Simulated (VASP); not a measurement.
# Ni (P6_3/mmc) in VASP: single point with PBEsol

Aim: the single point of Ni with PBEsol.

All numbers are computed with VASP 6.6.1; they aren't measurements. Logs are shortened: lines on timing, memory, paths and dates and some standing lists are left out, and cuts for length are marked.

**1. The cell of the first run**

It takes space group P6_3/mmc (No. 194, hexagonal). The conventional cell has a = 2.447 Å, b = 2.447 Å, c = 4.018 Å, α = 90.00°, β = 90.00°, γ = 120.00°. Within 3.2 Å of Ni (site symmetry -6m2) lie 12 Ni at 2.45 to 2.46 Å.

This isn't the form of Ni at room conditions, which is fcc.

**2. Single point, PBEsol, collinear spin, ferromagnetic start**

Input file INCAR:

```
PREC = Accurate ; ENCUT = 600
EDIFF = 1E-6 ; ISMEAR = 0
SIGMA = 0.1 ; LREAL = F
LASPH = T ; NELM = 200
ALGO = Normal ; ISIF = 2
LWAVE = F ; LCHARG = T
ISPIN = 2 ; MAGMOM = 0.74 0.74
LORBIT = 11 ; LMAXMIX = 4
GGA = PS ; LELF = T
LVHAR = T ; NBANDS = 21
GGA_COMPAT = F
```

Input file KPOINTS:

```
regular mesh
0
Gamma
  6 6 4
```

Input file POSCAR:

```
Ni
1.0
    2.4468284809      0.0000000000      0.0000000000
   -1.2234142405      2.1190156232      0.0000000000
    0.0000000000      0.0000000000      4.0178907201
Ni
2
Direct
    0.3333333333      0.6666666667      0.2500000000
    0.6666666667      0.3333333333      0.7500000000
```

Potentials or basis: VASP PAW PBE potentials, release 64 (Ni).

The run is started by

```
$ cat potpaw_PBE.64/Ni/POTCAR > POTCAR
$ mpirun -np 1 vasp_std > vasp.out
```

OUTCAR:

```text
PREC = Accurate
   ENCUT = 600
   EDIFF = 1E-6
   ISMEAR = 0
   LREAL = F
   LASPH = T
   NELM = 200
   ISIF = 2
   ISPIN = 2
   LORBIT = 11
   GGA = PS

 ion  position               nearest neighbor table
   1  0.333  0.667  0.250-   2 2.46   2 2.46   2 2.46   2 2.46   2 2.46   2 2.46
   2  0.667  0.333  0.750-   1 2.46   1 2.46   1 2.46   1 2.46   1 2.46   1 2.46

  LATTYP: Found a hexagonal cell.
 ALAT       =     2.4468284809
 C/A-ratio  =     1.6420810659

  Lattice vectors:

 A1 = (   2.4468284809,   0.0000000000,   0.0000000000)
 A2 = (  -1.2234142405,   2.1190156232,   0.0000000000)
 A3 = (   0.0000000000,   0.0000000000,   4.0178907201)

Analysis of symmetry for initial positions (statically):
=====================================================================
 Subroutine PRICEL returns:
 Original cell was already a primitive cell.

 Routine SETGRP: Setting up the symmetry group for a
 hexagonal supercell.

 Subroutine GETGRP returns: Found 24 space group operations
 (whereof 12 operations were pure point group operations)
 out of a pool of 24 trial point group operations.

The static configuration has the point symmetry D_3d.
 The point group associated with its full space group is D_6h.

Analysis of symmetry for dynamics (positions and initial velocities):
=====================================================================
 Subroutine PRICEL returns:
 Original cell was already a primitive cell.

 Routine SETGRP: Setting up the symmetry group for a
 hexagonal supercell.

 Subroutine GETGRP returns: Found 24 space group operations
 (whereof 12 operations were pure point group operations)
 out of a pool of 24 trial point group operations.

The dynamic configuration has the point symmetry D_3d.
 The point group associated with its full space group is D_6h.

Analysis of structural, dynamic, and magnetic symmetry:
=====================================================================
 Subroutine PRICEL returns:
 Original cell was already a primitive cell.

 Routine SETGRP: Setting up the symmetry group for a
 hexagonal supercell.

 Subroutine GETGRP returns: Found 24 space group operations
 (whereof 12 operations were pure point group operations)
 out of a pool of 24 trial point group operations.

The overall configuration has the point symmetry D_3d.
 The point group associated with its full space group is D_6h.

 Subroutine INISYM returns: Found 24 space group operations
 (whereof 12 operations are pure point group operations),
 and found     1 'primitive' translations

----------------------------------------------------------------------------------------

                                     Primitive cell

  volume of cell :      20.8322

  direct lattice vectors                    reciprocal lattice vectors
     2.446828481  0.000000000  0.000000000     0.408692317  0.235958619  0.000000000
    -1.223414240  2.119015623  0.000000000     0.000000000  0.471917238  0.000000000
     0.000000000  0.000000000  4.017890720     0.000000000  0.000000000  0.248886809

  length of vectors
     2.446828481  2.446828481  4.017890720     0.471917238  0.471917238  0.248886809

  position of ions in fractional coordinates (direct lattice)
     0.333333333  0.666666667  0.250000000
     0.666666667  0.333333333  0.750000000

  ion indices of the primitive-cell ions
   primitive index   ion index
                 1           1
                 2           2

----------------------------------------------------------------------------------------

 KPOINTS: regular mesh

Automatic generation of k-mesh.
 Grid dimensions read from file:
 generate k-points for:    6    6    4

 Generating k-lattice:

  Cartesian coordinates                     Fractional coordinates (reciprocal lattice)
     0.068115386  0.039326436  0.000000000     0.166666667  0.000000000  0.000000000
     0.000000000  0.078652873  0.000000000     0.000000000  0.166666667  0.000000000
     0.000000000  0.000000000  0.062221702     0.000000000  0.000000000  0.250000000

  Length of vectors
     0.078652873  0.078652873  0.062221702

  Shift w.r.t. Gamma in fractional coordinates (k-lattice)
     0.000000000  0.000000000  0.000000000

 Subroutine IBZKPT returns following result:
 ===========================================

 Found     21 irreducible k-points:

 Following reciprocal coordinates:
            Coordinates               Weight
  0.000000  0.000000  0.000000      1.000000
  0.166667 -0.000000  0.000000      6.000000
  0.333333  0.000000  0.000000      6.000000
  0.500000  0.000000  0.000000      3.000000
  0.166667  0.166667  0.000000      6.000000
  0.333333  0.166667  0.000000     12.000000
[... 13 lines left out ...]
  0.333333  0.166667  0.500000     12.000000
  0.333333  0.333333  0.500000      2.000000
   k-points           NKPTS =     21   k-points in BZ     NKDIM =     21   number of bands    NBANDS=     21
   number of dos      NEDOS =    301   number of ions     NIONS =      2
   total plane-waves  NPLWV =  12800
   dimension x,y,z NGX =    20 NGY =   20 NGZ =   32
   dimension x,y,z NGXF=    40 NGYF=   40 NGZF=   64
   ions per type =               2
   NGX,Y,Z   is equivalent  to a cutoff of  13.59, 13.59, 13.24 a.u.
   NGXF,Y,Z  is equivalent  to a cutoff of  27.18, 27.18, 26.48 a.u.
 SYSTEM =  unknown system
   PREC   = accura    normal or accurate (medium, high low for compatibility)
   ISTART =      0    job   : 0-new  1-cont  2-samecut
   ICHARG =      2    charge: 1-file 2-atom 10-const
   ISPIN  =      2    spin polarized calculation?
   LNONCOLLINEAR =      F non collinear calculations
   LSORBIT =      F    spin-orbit coupling
   LASPH  =      T    aspherical Exc in radial PAW
   ENCUT  =  600.0 eV  44.10 Ry    6.64 a.u.   4.89  4.89  8.02*2*pi/ulx,y,z
   NELM   =    200;   NELMIN=  2; NELMDL= -5     # of ELM steps
   EDIFF  = 0.1E-05   stopping-criterion for ELM
   LREAL  =      F    real-space projection
   EDIFFG = 0.1E-04   stopping-criterion for IOM
   NSW    =      0    number of steps for IOM
   IBRION =     -1    ionic relax: 0-MD 1-quasi-New 2-CG
   NFREE  =      0    steps in history (QN), initial steepest desc. (CG)
   ISIF   =      2    stress and relaxation
   ISYM   =      2    0-nonsym 1-usesym 2-fastsym
   POTIM  = 0.5000    time-step for ionic-motion
   TEBEG  =    0.0;   TEEND  =   0.0 temperature during run
   PSTRESS=    0.0 pullay stress
   NELECT =      20.0000    total number of electrons
   NUPDOWN=      -1.0000    fix difference up-down
   EMIN   =  10.00;   EMAX   =-10.00  energy-range for DOS
   EFERMI =   0.00;   METHOD = LEGACY
   ISMEAR =     0;   SIGMA  =   0.10  broadening in eV -4-tet -1-fermi 0-gaus
   EFERMI_NEDOS =   21; number of points for ismear=-14 and -15
   IALGO  =     38    algorithm
   IMIX   =      4    mixing-type and parameters
     AMIX     =   0.40;   BMIX     =  1.00
     AMIX_MAG =   1.60;   BMIX_MAG =  1.00
  volume/ion in A,a.u.               =      10.42        70.29
  Fermi-wavevector in a.u.,A,eV,Ry     =   1.615001  3.051910 35.487116  2.608229
  Thomas-Fermi vector in A             =   2.709819
   LORBIT       =     11    0 simple, 1 ext, 2 COOP (PROOUT), +10 PAW based schemes
   GGA     = PS    functional components
   LHFCALC =     F    Hartree Fock is set to
   AEXX    =    0.0000 exact exchange contribution
   IVDW    =     0    specifies the selected vdW correction
   LEPSILON=     F    determine dielectric tensor
   LRPA    =     F    only Hartree local field effects (RPA)
 spin polarized calculation
 Gauss-broadening in eV      SIGMA  =   0.10
  energy-cutoff  :      600.00
  volume of cell :       20.83
 maximum number of plane-waves:       708
 NGX is ok and might be reduce to    20

 number of electron      19.9999989 magnetization       1.3005237

 Free energy of the ion-electron system (eV)
  ---------------------------------------------------
  ext. energy  EPLUGINS =         0.00000000
  ---------------------------------------------------
  free energy    TOTEN  =       -12.25926096 eV

  energy without entropy =      -12.24285605  energy(sigma->0) =      -12.25105851

 E-fermi :   9.8043     XC(G=0): -13.6959

 val. band max:        9.8032051436   @ k =   0.3333   0.3333   0.0000
 cond. band min:       9.8352031302   @ k =   0.1667  -0.0000   0.2500
 fundamental gap:      0.0319979866
 Fermi energy:         9.8043208301

 spin component 1

 k-point     1 :       0.0000    0.0000    0.0000
  band No.  band energies     occupation
      1       0.4459      1.00000
      2       4.7277      1.00000
      3       7.2692      1.00000
      4       7.3951      1.00000
      5       7.3951      1.00000
      6       7.6809      1.00000
[... 13 lines left out ...]
     20      36.4914      0.00000
     21      41.2009      0.00000
[... 457 lines left out ...]
 k-point    21 :       0.3333    0.3333    0.5000
  band No.  band energies     occupation
      1       6.1171      1.00000
      2       6.1171      1.00000
      3       6.2167      1.00000
      4       6.2167      1.00000
      5       6.9644      1.00000
      6       6.9644      1.00000
[... 13 lines left out ...]
     20      33.6859      0.00000
     21      37.6778      0.00000
 Fermi energy:         9.8043208301

 spin component 2

 k-point     1 :       0.0000    0.0000    0.0000
  band No.  band energies     occupation
      1       0.4429      1.00000
      2       5.1024      1.00000
      3       7.9267      1.00000
      4       8.0530      1.00000
      5       8.0530      1.00000
      6       8.3574      1.00000
[... 13 lines left out ...]
     20      36.5983      0.00000
     21      41.2819      0.00000
[... 457 lines left out ...]
 k-point    21 :       0.3333    0.3333    0.5000
  band No.  band energies     occupation
      1       6.6856      1.00000
      2       6.6856      1.00000
      3       6.7039      1.00000
      4       6.7039      1.00000
      5       7.4590      1.00000
      6       7.4590      1.00000
[... 13 lines left out ...]
     20      33.7173      0.00000
     21      37.7542      0.00000

------------------------ aborting loop because EDIFF is reached ----------------------------------------

  FORCE on cell =-STRESS in cart. coord.  units (eV):
  Direction    XX          YY          ZZ          XY          YZ          ZX
  --------------------------------------------------------------------------------------
  -------------------------------------------------------------------------------------
  Total       -0.0852292     -0.0852292     -0.0984959      0.0000000     -0.0000000      0.0000000
  in kB       -6.5548594     -6.5548594     -7.5751772      0.0000000     -0.0000000      0.0000000
  external PRESSURE =      -6.8949654 kB  Pullay stress =       0.0000000 kB

 VOLUME and BASIS-vectors are now :
 -----------------------------------------------------------------------------
  energy-cutoff  :      600.00
  volume of cell :       20.83
      direct lattice vectors                 reciprocal lattice vectors
     2.446828481  0.000000000  0.000000000     0.408692317  0.235958619  0.000000000
    -1.223414240  2.119015623  0.000000000     0.000000000  0.471917238  0.000000000
     0.000000000  0.000000000  4.017890720     0.000000000  0.000000000  0.248886809

 POSITION                                       TOTAL-FORCE (eV/Angst)
 -----------------------------------------------------------------------------------
     -0.00000      1.41268      1.00447        -0.000000      0.000000      0.000000
      1.22341      0.70634      3.01342         0.000000      0.000000      0.000000
 -----------------------------------------------------------------------------------
    total drift:                               -0.000000      0.000000     -0.000000

  FREE ENERGIE OF THE ION-ELECTRON SYSTEM (eV)
  ---------------------------------------------------
  free  energy   TOTEN  =       -12.2592609593 eV

  energy  without entropy=      -12.2428560521  energy(sigma->0) =      -12.25105851

 total charge

# of ion       s       p       d       tot
------------------------------------------
    1        0.520   0.544   8.331   9.394
    2        0.520   0.544   8.331   9.394
--------------------------------------------------
tot          1.039   1.088  16.662  18.789

 magnetization (x)

# of ion       s       p       d       tot
------------------------------------------
    1       -0.004  -0.024   0.685   0.657
    2       -0.004  -0.024   0.685   0.657
--------------------------------------------------
tot         -0.008  -0.049   1.370   1.313
```

Run time: 24 s. Hardware: 1 thread of Intel Xeon 8481C, shared host; peak memory 0.15 GiB.

Results:

```
Free energy                                           : -12.2593 eV
Pressure                                              : -0.7 GPa
Net moment                                            : 1.30 μB per cell
Site moments                                          : Ni +0.66 μB
Valence electrons inside the program's atomic spheres : Ni 9.39
```

Caveat: the k points lie up to 0.49 Å⁻¹ apart; the PAW data sets were made with another functional, which shifts forces and pressure a little.
